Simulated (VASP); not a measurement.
# PaS (Fm-3m) in VASP: notebook, part 2 of 2

VASP 6.6.1. Earlier steps stand in the parts before.

**3. Single point, r2SCAN, collinear spin**

This run uses another cell than the first one, of 20.84 Å³/atom.

Input file POSCAR:

```
PaS
1.0
    0.0000000000      2.7517161819      2.7517161819
    2.7517161819      0.0000000000      2.7517161819
    2.7517161819      2.7517161819      0.0000000000
Pa S
1 1
Direct
    0.5000000000      0.5000000000      0.5000000000
    0.0000000000      0.0000000000      0.0000000000
```

Input file INCAR.step1:

```
SYSTEM = PaS
PREC = Accurate
ENCUT = 520
ISMEAR = 0
SIGMA = 0.05
LREAL = .False.
LASPH = .True.
NELM = 150
ISPIN = 2
MAGMOM = 0.05 0
LMAXMIX = 6
NBANDS = 20
GGA = PE
ALGO = Normal
EDIFF = 1E-4
LWAVE = .True.
LCHARG = .False.
```

Input file INCAR.step2:

```
SYSTEM = PaS
PREC = Accurate
ENCUT = 520
EDIFF = 1E-7
ISMEAR = 0
SIGMA = 0.05
LREAL = .False.
LASPH = .True.
NELM = 150
ALGO = Normal
ISIF = 2
LWAVE = .False.
LCHARG = .True.
ISPIN = 2
MAGMOM = 0.05 0
LORBIT = 11
LMAXMIX = 6
METAGGA = R2SCAN
LMIXTAU = .True.
LELF = .True.
LVHAR = .True.
NBANDS = 20
ISTART = 1
```

Input file KPOINTS:

```
regular mesh
0
Gamma
  10 10 10
  0 0 0
```

Potentials or basis: VASP PAW PBE potentials, release 64 (Pa, S).

The run is started by

```bash
> cat potpaw_PBE.64/Pa/POTCAR potpaw_PBE.64/S/POTCAR > POTCAR
> cp INCAR.step1 INCAR
> mpirun -np 1 vasp_std > vasp.out
> cp INCAR.step2 INCAR
> mpirun -np 1 vasp_std > vasp.out
```

OUTCAR:

```text
SYSTEM = PaS
   PREC = Accurate
   ENCUT = 520
   EDIFF = 1E-7
   ISMEAR = 0
   LREAL = .False.
   LASPH = .True.
   NELM = 150
   ISIF = 2
   ISPIN = 2
   LORBIT = 11
   METAGGA = R2SCAN
   ISTART = 1

 ion  position               nearest neighbor table
   1  0.500  0.500  0.500-   2 2.75   2 2.75   2 2.75   2 2.75   2 2.75   2 2.75
   2  0.000  0.000  0.000-   1 2.75   1 2.75   1 2.75   1 2.75   1 2.75   1 2.75

  LATTYP: Found a face centered cubic cell.
 ALAT       =     5.5034323638

  Lattice vectors:

 A1 = (   0.0000000000,   2.7517161819,   2.7517161819)
 A2 = (   2.7517161819,   0.0000000000,   2.7517161819)
 A3 = (   2.7517161819,   2.7517161819,   0.0000000000)

Analysis of symmetry for initial positions (statically):
=====================================================================
 Subroutine PRICEL returns:
 Original cell was already a primitive cell.

 Routine SETGRP: Setting up the symmetry group for a
 face centered cubic supercell.

 Subroutine GETGRP returns: Found 48 space group operations
 (whereof 48 operations were pure point group operations)
 out of a pool of 48 trial point group operations.

The static configuration has the point symmetry O_h .

Analysis of symmetry for dynamics (positions and initial velocities):
=====================================================================
 Subroutine PRICEL returns:
 Original cell was already a primitive cell.

 Routine SETGRP: Setting up the symmetry group for a
 face centered cubic supercell.

 Subroutine GETGRP returns: Found 48 space group operations
 (whereof 48 operations were pure point group operations)
 out of a pool of 48 trial point group operations.

The dynamic configuration has the point symmetry O_h .

[... 154 lines left out ...]

 Free energy of the ion-electron system (eV)
  ---------------------------------------------------
  ext. energy  EPLUGINS =         0.00000000
  ---------------------------------------------------
  free energy    TOTEN  =       -88.31737943 eV

  energy without entropy =      -88.31475774  energy(sigma->0) =      -88.31606859

 E-fermi :  11.7240     XC(G=0): -12.3048

 val. band max:       11.6986209459   @ k =   0.3000   0.1000   0.0000
 cond. band min:      11.7767408589   @ k =   0.5000   0.1000   0.0000
 fundamental gap:      0.0781199130
 Fermi energy:        11.7240484074

 spin component 1

 k-point     1 :       0.0000    0.0000    0.0000
  band No.  band energies     occupation
      1     -32.0501      1.00000
      2      -7.7680      1.00000
      3      -7.7680      1.00000
      4      -7.7680      1.00000
      5      -4.3044      1.00000
      6       7.0472      1.00000
[... 541 lines left out ...]
     19      16.6857      0.00000
     20      16.7998      0.00000

 [... further k-points ...]

 spin component 2

 k-point     1 :       0.0000    0.0000    0.0000
  band No.  band energies     occupation
      1     -32.0501      1.00000
      2      -7.7680      1.00000
      3      -7.7680      1.00000
      4      -7.7680      1.00000
      5      -4.3044      1.00000
      6       7.0472      1.00000
[... 541 lines left out ...]
     19      16.6857      0.00000
     20      16.7998      0.00000

 [... further k-points ...]

------------------------ aborting loop because EDIFF is reached ----------------------------------------

  FORCE on cell =-STRESS in cart. coord.  units (eV):
  Direction    XX          YY          ZZ          XY          YZ          ZX
  --------------------------------------------------------------------------------------
  -------------------------------------------------------------------------------------
  Total       -0.0753777     -0.0753777     -0.0753777      0.0000000      0.0000000      0.0000000
  in kB       -2.8980936     -2.8980936     -2.8980936      0.0000000      0.0000000      0.0000000
  external PRESSURE =      -2.8980936 kB  Pullay stress =       0.0000000 kB

 VOLUME and BASIS-vectors are now :
 -----------------------------------------------------------------------------
  energy-cutoff  :      520.00
  volume of cell :       41.67
      direct lattice vectors                 reciprocal lattice vectors
     0.000000000  2.751716182  2.751716182    -0.181704786  0.181704786  0.181704786
     2.751716182  0.000000000  2.751716182     0.181704786 -0.181704786  0.181704786
     2.751716182  2.751716182  0.000000000     0.181704786  0.181704786 -0.181704786

 POSITION                                       TOTAL-FORCE (eV/Angst)
 -----------------------------------------------------------------------------------
      2.75172      2.75172      2.75172        -0.000000     -0.000000      0.000000
      0.00000      0.00000      0.00000         0.000000      0.000000      0.000000
 -----------------------------------------------------------------------------------
    total drift:                               -0.000000     -0.000000      0.000000

  FREE ENERGIE OF THE ION-ELECTRON SYSTEM (eV)
  ---------------------------------------------------
  free  energy   TOTEN  =       -88.3173794337 eV

  energy  without entropy=      -88.3147577390  energy(sigma->0) =      -88.31606859

 total charge

# of ion       s       p       d       f       tot
--------------------------------------------------
    1        2.101   5.901   1.249   1.399  10.649
    2        1.312   2.472   0.000   0.000   3.784
--------------------------------------------------
tot          3.413   8.373   1.249   1.399  14.433

 magnetization (x)

# of ion       s       p       d       f       tot
--------------------------------------------------
    1       -0.000  -0.000  -0.000  -0.000  -0.000
    2        0.000   0.000   0.000   0.000   0.000
--------------------------------------------------
tot         -0.000   0.000  -0.000  -0.000  -0.000
```

OUTCAR.step1:

```text
SYSTEM = PaS
   PREC = Accurate
   ENCUT = 520
   ISMEAR = 0
   LREAL = .False.
   LASPH = .True.
[... 1349 lines left out ...]
      2.75172      2.75172      2.75172        -0.000000      0.000000     -0.000000
      0.00000      0.00000      0.00000         0.000000     -0.000000      0.000000
 -----------------------------------------------------------------------------------
    total drift:                               -0.000000     -0.000000      0.000000

  FREE ENERGIE OF THE ION-ELECTRON SYSTEM (eV)
  ---------------------------------------------------
  free  energy   TOTEN  =       -16.7291135792 eV

  energy  without entropy=      -16.7262688748  energy(sigma->0) =      -16.72769123
```

It took 6 min on 1 thread of Intel Xeon Platinum 8259CL at 2.50GHz (Skylake/Cascade Lake), shared host; peak memory 0.25 GiB.

What came out:

```yaml
Free_energy: -88.3174 eV
Pressure: -0.3 GPa
Net_moment: 0.00 μB per cell
Valence_electrons_inside_the_program's_atomic_spheres: Pa 10.65; S 3.78
```

Levels at points of the mesh, in eV from the Fermi level:
Spin up:
| k point | band 7 | band 8 | band 9 | band 10 | band 11 | band 12 |
| --- | --- | --- | --- | --- | --- | --- |
| (0.00, 0.00, 0.00) | -4.68 | -4.68 | -0.59 | -0.59 | -0.59 | -0.24 |
| (0.50, 0.00, 0.00) | -6.33 | -6.33 | -0.28 | 0.12 | 0.12 | 0.84 |
| (0.50, 0.50, 0.00) | -4.32 | -4.11 | -3.27 | 0.51 | 0.53 | 0.79 |
Spin down:
| k point | band 5 | band 6 | band 7 | band 8 | band 9 | band 10 | band 11 | band 12 | band 13 | band 14 |
| --- | --- | --- | --- | --- | --- | --- | --- | --- | --- | --- |
| (0.00, 0.00, 0.00) | -16.03 | -4.68 | -4.68 | -4.68 | -0.59 | -0.59 | -0.59 | -0.24 | 0.70 | 0.70 |
| (0.50, 0.00, 0.00) | -13.39 | -7.76 | -6.33 | -6.33 | -0.28 | 0.12 | 0.12 | 0.84 | 0.84 | 1.17 |
| (0.50, 0.50, 0.00) | -15.77 | -4.32 | -4.32 | -4.11 | -3.27 | 0.51 | 0.53 | 0.79 | 0.79 | 1.10 |

Caveat: the PAW data sets were made with another functional, which shifts forces and pressure a little; spin-orbit coupling is left out, which moves the levels of the heavy elements.
